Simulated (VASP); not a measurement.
# HF in VASP: a series of runs, part 2 of 3

VASP 6.6.1. The steps go on from the part before.

## (4) Single point, PBE+D3(BJ)

This run uses another cell than the first one, of 12.90 Å³/atom.

The input, INCAR:

```
PREC = Accurate
ENCUT = 520
EDIFF = 1E-6
ISMEAR = -1
SIGMA = 0.02
LREAL = False
LASPH = True
NELM = 120
ALGO = Normal
ISIF = 2
LWAVE = False
LCHARG = False
GGA = PE
IVDW = 12
NBANDS = 56
GGA_COMPAT = False
```

The input, KPOINTS:

```
Automatic mesh
0
Gamma
  1 1 1
```

The input, POSCAR:

```
HF
1.0
    6.4209300000     -0.2250830000     -0.0662060000
   -0.2250830000      6.3438840000     -0.0834310000
   -0.0662060000     -0.0834310000      6.3457250000
F H
10 10
Direct
    0.0304379763      0.3384527602      0.1912236394
    0.5534499824      0.7993725759      0.9008008010
    0.3557111919      0.5017787708      0.0642659617
    0.7371116878     -0.0281697786      0.1915700702
   -0.0372706067      1.0164040950      0.9245802603
    0.4293286784      0.3845586138      0.4022563607
    0.4012055110      0.0496923908      0.3025041422
    0.2881750945      0.0860584909      0.9346857713
    0.6381802751      0.7205589475      0.4338776604
    0.5466462289      0.0710214113      0.6629528773
    0.1565778810      0.4039415374      0.1428154611
    0.5408848577      0.8747374432      0.7717620985
    0.3608615879      0.6484674374      0.0273086982
    0.8558699110     -0.0023365650      0.0771336264
    0.0737933284      1.1199316398      0.9673477148
    0.5033988307      0.5402980377      0.4240816658
    0.4369337838      0.1769922293      0.2489698619
    0.3666617789      0.1152313851      0.8076758888
    0.6748982437      0.7949194090      0.3028658245
    0.5143347347      0.0532067069      0.4898559478
```

Potentials or basis: VASP PAW PBE potentials, release 64 (F, H).

Run with:

```bash
$ cat potpaw_PBE.64/F/POTCAR potpaw_PBE.64/H/POTCAR > POTCAR
$ mpirun -np 1 vasp_gam > vasp.out
```

OUTCAR:

```text
PREC = Accurate
   ENCUT = 520
   EDIFF = 1E-6
   ISMEAR = -1
   LREAL = False
   LASPH = True
   NELM = 120
   ISIF = 2
   GGA = PE
   IVDW = 12
 IVDW          = 12

 ion  position               nearest neighbor table
   1  0.030  0.338  0.191-  11 0.95
   2  0.553  0.799  0.901-  12 0.96
   3  0.356  0.502  0.064-  13 0.96
   4  0.737  0.972  0.192-  14 1.07  19 1.38
   5  0.963  0.016  0.925-  15 0.97  14 1.20
   6  0.429  0.385  0.402-  16 1.07
   7  0.401  0.050  0.303-  17 0.90  20 1.38
   8  0.288  0.086  0.935-  18 0.97
   9  0.638  0.721  0.434-  19 0.99  16 1.38
  10  0.547  0.071  0.663-  20 1.12
  11  0.157  0.404  0.143-   1 0.95
  12  0.541  0.875  0.772-   2 0.96
  13  0.361  0.648  0.027-   3 0.96
  14  0.856  0.998  0.077-   4 1.07   5 1.20
  15  0.074  0.120  0.967-   5 0.97
  16  0.503  0.540  0.424-   6 1.07   9 1.38
  17  0.437  0.177  0.249-   7 0.90
  18  0.367  0.115  0.808-   8 0.97
  19  0.675  0.795  0.303-   9 0.99   4 1.38
  20  0.514  0.053  0.490-  10 1.12   7 1.38

  LATTYP: Found a triclinic cell.
 ALAT       =     8.9392425225
 B/A-ratio  =     0.7099727688
 C/A-ratio  =     1.0453432308
 COS(alpha) =     0.0036649404
 COS(beta)  =     0.5311449270
 COS(gamma) =     0.6954056524

  Lattice vectors:

 A1 = (   6.3547240000,  -0.3085140000,   6.2795190000)
 A2 = (  -0.0662060000,  -0.0834310000,   6.3457250000)
 A3 = (   6.6460130000,  -6.5689670000,   0.0172250000)

Analysis of symmetry for initial positions (statically):
=====================================================================
 Subroutine PRICEL returns:
 Original cell was already a primitive cell.

 Routine SETGRP: Setting up the symmetry group for a
 triclinic supercell.

 Subroutine GETGRP returns: Found  1 space group operations
 (whereof  1 operations were pure point group operations)
 out of a pool of  2 trial point group operations.

The static configuration has the point symmetry C_1 .

Analysis of symmetry for dynamics (positions and initial velocities):
=====================================================================
 Subroutine PRICEL returns:
 Original cell was already a primitive cell.

 Routine SETGRP: Setting up the symmetry group for a
 triclinic supercell.

 Subroutine GETGRP returns: Found  1 space group operations
 (whereof  1 operations were pure point group operations)
 out of a pool of  2 trial point group operations.

The dynamic configuration has the point symmetry C_1 .

 Subroutine INISYM returns: Found  1 space group operations
 (whereof  1 operations are pure point group operations),
 and found     1 'primitive' translations

----------------------------------------------------------------------------------------

                                     Primitive cell

  volume of cell :     258.0880

  direct lattice vectors                    reciprocal lattice vectors
     6.420930000 -0.225083000 -0.066206000     0.155952959  0.005555619  0.001700126
    -0.225083000  6.343884000 -0.083431000     0.005555619  0.157857311  0.002133406
    -0.066206000 -0.083431000  6.345725000     0.001700126  0.002133406  0.157632193

  length of vectors
     6.425214989  6.348424001  6.346618764     0.156061144  0.157969449  0.157655797

  position of ions in fractional coordinates (direct lattice)
     0.030437976  0.338452760  0.191223639
     0.553449982  0.799372576  0.900800801
     0.355711192  0.501778771  0.064265962
     0.737111688  0.971830221  0.191570070
     0.962729393  0.016404095  0.924580260
     0.429328678  0.384558614  0.402256361
[... 12 lines left out ...]
     0.674898244  0.794919409  0.302865825
     0.514334735  0.053206707  0.489855948

  ion indices of the primitive-cell ions
   primitive index   ion index
                 1           1
                 2           2
                 3           3
                 4           4
                 5           5
                 6           6
[... 12 lines left out ...]
                19          19
                20          20

----------------------------------------------------------------------------------------

 KPOINTS: Automatic mesh

Automatic generation of k-mesh.
 Grid dimensions read from file:
 generate k-points for:    1    1    1

 Generating k-lattice:

  Cartesian coordinates                     Fractional coordinates (reciprocal lattice)
     0.155952959  0.005555619  0.001700126     1.000000000 -0.000000000  0.000000000
     0.005555619  0.157857311  0.002133406    -0.000000000  1.000000000 -0.000000000
     0.001700126  0.002133406  0.157632193    -0.000000000 -0.000000000  1.000000000

  Length of vectors
     0.156061144  0.157969449  0.157655797

  Shift w.r.t. Gamma in fractional coordinates (k-lattice)
     0.000000000  0.000000000  0.000000000

 Subroutine IBZKPT returns following result:
 ===========================================

 Found      1 irreducible k-points:

 Following reciprocal coordinates:
            Coordinates               Weight
  0.000000  0.000000  0.000000      1.000000
   k-points           NKPTS =      1   k-points in BZ     NKDIM =      1   number of bands    NBANDS=     56
   number of dos      NEDOS =    301   number of ions     NIONS =     20
   total plane-waves  NPLWV = 110592
   dimension x,y,z NGX =    48 NGY =   48 NGZ =   48
   dimension x,y,z NGXF=    96 NGYF=   96 NGZF=   96
   ions per type =              10  10
   NGX,Y,Z   is equivalent  to a cutoff of  12.42, 12.57, 12.57 a.u.
   NGXF,Y,Z  is equivalent  to a cutoff of  24.84, 25.14, 25.15 a.u.
 SYSTEM =  unknown system
   PREC   = accura    normal or accurate (medium, high low for compatibility)
   ISTART =      0    job   : 0-new  1-cont  2-samecut
   ICHARG =      2    charge: 1-file 2-atom 10-const
   ISPIN  =      1    spin polarized calculation?
   LNONCOLLINEAR =      F non collinear calculations
   LSORBIT =      F    spin-orbit coupling
   LASPH  =      T    aspherical Exc in radial PAW
   ENCUT  =  520.0 eV  38.22 Ry    6.18 a.u.  11.95 11.80 11.80*2*pi/ulx,y,z
   NELM   =    120;   NELMIN=  2; NELMDL= -5     # of ELM steps
   EDIFF  = 0.1E-05   stopping-criterion for ELM
   LREAL  =      F    real-space projection
   EDIFFG = 0.1E-04   stopping-criterion for IOM
   NSW    =      0    number of steps for IOM
   IBRION =     -1    ionic relax: 0-MD 1-quasi-New 2-CG
   NFREE  =      0    steps in history (QN), initial steepest desc. (CG)
   ISIF   =      2    stress and relaxation
   ISYM   =      2    0-nonsym 1-usesym 2-fastsym
   POTIM  = 0.5000    time-step for ionic-motion
   TEBEG  =    0.0;   TEEND  =   0.0 temperature during run
   PSTRESS=    0.0 pullay stress
   NELECT =      80.0000    total number of electrons
   NUPDOWN=      -1.0000    fix difference up-down
   EMIN   =  10.00;   EMAX   =-10.00  energy-range for DOS
   EFERMI =   0.00;   METHOD = LEGACY
   ISMEAR =    -1;   SIGMA  =   0.02  broadening in eV -4-tet -1-fermi 0-gaus
   EFERMI_NEDOS =   21; number of points for ismear=-14 and -15
   IALGO  =     38    algorithm
   IMIX   =      4    mixing-type and parameters
     AMIX     =   0.40;   BMIX     =  1.00
     AMIX_MAG =   1.60;   BMIX_MAG =  1.00
  volume/ion in A,a.u.               =      12.90        87.08
  Fermi-wavevector in a.u.,A,eV,Ry     =   1.107938  2.093700 16.701522  1.227527
  Thomas-Fermi vector in A             =   2.244459
   LORBIT       =      0    0 simple, 1 ext, 2 COOP (PROOUT), +10 PAW based schemes
   GGA     = PE    functional components
   LHFCALC =     F    Hartree Fock is set to
   AEXX    =    0.0000 exact exchange contribution
   IVDW    =    12    specifies the selected vdW correction
   LEPSILON=     F    determine dielectric tensor
   LRPA    =     F    only Hartree local field effects (RPA)
 non-spin polarized calculation
  energy-cutoff  :      520.00
  volume of cell :      258.09
 maximum number of plane-waves:      3470
 NGX is ok and might be reduce to    48

 number of electron      80.0000026 magnetization

 Free energy of the ion-electron system (eV)
  ---------------------------------------------------
  ext. energy  EPLUGINS =         0.00000000
  ---------------------------------------------------
  free energy    TOTEN  =       -79.77730417 eV

  energy without entropy =      -79.77730417  energy(sigma->0) =      -79.77730417

 E-fermi :  -5.0325     XC(G=0):  -6.3109

 val. band max:       -5.5733711020   @ k =   0.0000   0.0000   0.0000
 cond. band min:       0.9946016972   @ k =   0.0000   0.0000   0.0000
 fundamental gap:      6.5679727992
 Fermi energy:        -5.0324907111

 k-point     1 :       0.0000    0.0000    0.0000
  band No.  band energies     occupation
      1     -28.9443      2.00000
      2     -28.7250      2.00000
      3     -27.8842      2.00000
      4     -27.7480      2.00000
      5     -27.6660      2.00000
      6     -27.2597      2.00000
[... 44 lines left out ...]
     51       6.9694      0.00000
     52       7.5766      0.00000
 [bands above 52 left out]

------------------------ aborting loop because EDIFF is reached ----------------------------------------

 Edisp (eV)   -0.52617

 E8    (eV) :    -0.1083

  FORCE on cell =-STRESS in cart. coord.  units (eV):
  Direction    XX          YY          ZZ          XY          YZ          ZX
  --------------------------------------------------------------------------------------
  -------------------------------------------------------------------------------------
  Total       9.14264     7.31417     4.68629     1.46374    -3.04927    -1.04707
  in kB      56.75636    45.40543    29.09190     9.08672   -18.92949    -6.50007
  external pressure =       43.75 kB  Pullay stress =        0.00 kB

 VOLUME and BASIS-vectors are now :
 -----------------------------------------------------------------------------
  energy-cutoff  :      520.00
  volume of cell :      258.09
      direct lattice vectors                 reciprocal lattice vectors
     6.420930000 -0.225083000 -0.066206000     0.155952959  0.005555619  0.001700126
    -0.225083000  6.343884000 -0.083431000     0.005555619  0.157857311  0.002133406
    -0.066206000 -0.083431000  6.345725000     0.001700126  0.002133406  0.157632193

 POSITION                                       TOTAL-FORCE (eV/Angst)
 -----------------------------------------------------------------------------------
      0.10660      2.12430      1.18320        -1.046997     -0.579336      0.183856
      3.31410      4.87140      5.61290        -0.345206     -1.245094      0.027960
      2.16680      3.09780      0.34240        -0.231394      0.765012     -0.680226
      4.50152      5.98328      1.08577         1.000763      0.214672      0.303758
      6.11671     -0.18977      5.80203        -1.809940     -0.502414     -0.694861
      2.64350      2.30940      2.49210         0.976361      2.776461      1.298816
[... 12 lines left out ...]
      4.13450      4.86570      1.81090         0.504062      0.794132     -0.459954
      3.25810      0.18090      3.07000        -0.375053      0.451920      1.692966
 -----------------------------------------------------------------------------------
    total drift:                                0.001906     -0.000176     -0.002189

  FREE ENERGIE OF THE ION-ELECTRON SYSTEM (eV)
  ---------------------------------------------------
  free  energy   TOTEN  =       -80.3034777516 eV

  energy  without entropy=      -80.3034777516  energy(sigma->0) =      -80.30347775
```

It took 48 s on 1 thread of Intel Xeon 8259CL, shared host; peak memory 0.3 GiB.

Results:

```
Free energy                : -80.3035 eV
Pressure                   : 4.4 GPa
Largest force              : 4.860 eV/Å
Dispersion energy per atom : -0.026 eV
```

Forces on the atoms (eV/Å):
```
F   -1.047 -0.579  0.184
F   -0.345 -1.245  0.028
F   -0.231  0.765 -0.680
F    1.001  0.215  0.304
F   -1.810 -0.502 -0.695
F    0.976  2.776  1.299
F   -0.875 -4.377  1.922
F    1.602  0.871 -0.277
F   -0.418 -0.837  0.688
F   -0.253  0.225 -2.576
H    0.730  0.643 -0.027
H    0.281  0.158  0.025
H    0.570 -0.262 -0.408
H   -1.259 -0.459  0.679
H    0.507  0.108 -0.189
H   -0.451 -2.071 -0.517
H    0.730  3.311 -1.083
H    0.163  0.014  0.092
H    0.504  0.794 -0.460
H   -0.375  0.452  1.693
```

Stress tensor (GPa, compression positive):
```
 5.68  0.91 -0.65
 0.91  4.54 -1.89
-0.65 -1.89  2.91
```

Levels at points of the mesh, in eV from the Fermi level:
```tsv
k point	band 38	band 39	band 40	band 41	band 42	band 43
(0.00, 0.00, 0.00)	-0.92	-0.68	-0.54	6.03	9.20	9.60
```

Caveat: the k points lie up to 0.99 Å⁻¹ apart, too coarse for converged energies, forces and pressures; the atoms stand as in a frame of molecular dynamics.

## (5) Single point, PBE+D3(BJ)

This run uses another cell than the first one, of 22.10 Å³/atom.

The input, INCAR:

```
SYSTEM = HF
ALGO     = Normal         ! electronic algorithm
EDIFF    = 1E-6           ! SCF threshold, eV
ENCUT    = 520            ! plane-wave cutoff, eV
GGA      = PE             ! functional
GGA_COMPAT= .False.      
ISIF     = 2              ! what is computed and relaxed
ISMEAR   = -1             ! smearing method
IVDW     = 12             ! dispersion correction
LASPH    = .True.         ! aspherical terms in the spheres
LCHARG   = .False.        ! write CHGCAR
LREAL    = .False.        ! projectors in reciprocal space
LWAVE    = .False.        ! write WAVECAR
NBANDS   = 56             ! bands
NELM     = 120            ! most SCF steps
PREC     = Accurate       ! precision mode
SIGMA    = 0.02           ! smearing width, eV
```

The input, KPOINTS:

```
k-points
0
Gamma
  1 1 1
  0 0 0
```

The input, POSCAR:

```
HF
1.0
    7.6174120000      0.0000000000      0.0000000000
    0.0000000000      7.6174120000      0.0000000000
    0.0000000000      0.0000000000      7.6174120000
F H
10 10
Direct
    0.0511853632      0.3073878635      0.1326172196
    0.5255459466      0.7030209210      0.8422545610
    0.3191110052      0.5471674632      0.0590620541
    0.7305630836     -0.0128390062      0.1429225569
   -0.0107385553      0.9758432391      1.0089909801
    0.5278564426      0.4259845732      0.4758308990
    0.3947534937      0.1245829949      0.3732238718
    0.2682013261      0.1275892652      0.9028131864
    0.6497351069      0.7535105099      0.4275599114
    0.4684924486      0.0166985848      0.6887247270
    0.1334836556      0.3866405020      0.0851076455
    0.5572627554      0.7520927055      0.7334118202
    0.3793676908      0.6203156663     -0.0333577861
    0.8450901697      0.0017459998      0.1026464106
    0.0993644561      1.0342751580      0.9904282452
    0.5285916004      0.5413255841      0.5090048956
    0.3982717490      0.2609678983      0.3870474644
    0.3509984756      0.1027120497      0.8121262182
    0.6885409375      0.8406267115      0.3497644607
    0.4638583288      0.0745922631      0.5715458216
```

Run with:

```bash
$ cat potpaw_PBE.64/F/POTCAR potpaw_PBE.64/H/POTCAR > POTCAR
$ mpirun -np 1 vasp_gam > vasp.out
```

Wall time 97 s (1 thread of Intel Xeon 8259CL, shared host); peak memory 0.46 GiB.

Results (log left out):

```yaml
Free_energy: -81.4295 eV
Pressure: 0.0 GPa
Largest_force: 3.542 eV/Å
Dispersion_energy_per_atom: -0.015 eV
```

Forces in eV/Å, atoms in the order of the input:
```
F   -0.160 -0.025  0.174
F    0.164 -0.312  0.122
F    0.722  1.091 -1.350
F   -3.053 -0.406  1.749
F    1.322 -0.618 -0.850
F   -0.180 -2.055 -0.339
F    0.175  3.055  0.900
F   -0.756  0.533  0.868
F   -0.282 -0.499  0.875
F    0.404  0.501 -1.222
H    0.311  0.264 -0.112
H   -0.038  0.486 -0.137
H   -0.919 -1.266  1.454
H    1.474  0.324 -0.491
H    0.233  0.385 -0.164
H    0.076  1.811  0.047
H    0.139 -2.852 -0.470
H    0.389 -0.527 -0.307
H    0.223  0.726 -1.023
H   -0.248 -0.618  0.276
```

Stress tensor (GPa, compression positive):
```
 1.32 -0.36 -0.90
-0.36 -0.80  0.71
-0.90  0.71 -0.59
```

Levels at points of the mesh, in eV from the Fermi level:
```
           k point  band 37  band 38  band 39  band 40  band 41  band 42  band 43  band 44
(0.00, 0.00, 0.00)    -0.70    -0.66    -0.64    -0.50     5.78     8.05     8.25     8.66
```

Caveat: the k points lie up to 0.82 Å⁻¹ apart, too coarse for converged energies, forces and pressures.

[end of part 2 of 3]
